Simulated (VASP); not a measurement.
CdAu, 4 atoms in the cell. It takes space group Pmma (No. 51, orthorhombic). Conventional cell: a = 4.764 Å, b = 3.154 Å, c = 4.864 Å, α = 90.00°, β = 90.00°, γ = 90.00°. Within 3.9 Å of Cd (site symmetry mm2) lie 8 Au at 2.90 to 2.92 Å and 6 Cd at 3.00 to 3.86 Å. Within 3.9 Å of Au (site symmetry mm2) lie 8 Cd at 2.90 to 2.92 Å and 6 Au at 3.00 to 3.86 Å. 

* Program: VASP 6.6.1
* Task: single point
* Functional: r2SCAN
* Potentials or basis: VASP PAW PBE potentials, release 64 (Cd, Au)
* Cutoff: 550 eV
* k mesh: 5 × 7 × 5
* Occupations: fermi-dirac, width 0.15 eV
* Spin: no spin polarisation
* Dipole correction: no
* Further INCAR settings: ALGO = Normal; EDIFF = 1e-06; NBANDS = 31

Potentials or basis: VASP PAW PBE potentials, release 64 (Cd, Au).

The run is started by

```sh
$ cat potpaw_PBE.64/Cd/POTCAR potpaw_PBE.64/Au/POTCAR > POTCAR
$ cp INCAR.step1 INCAR
$ mpirun -np 1 vasp_std > vasp.out
$ cp INCAR.step2 INCAR
$ mpirun -np 1 vasp_std > vasp.out
```

Hardware: 1 thread of Intel Xeon 8481C, on a shared host.

Problem. How long does it take, and how much memory?

Solution. Run time: 3.2 min on 1 thread of Intel Xeon 8481C, on a shared host, peak memory 0.24 GiB. Counts: k points 36.
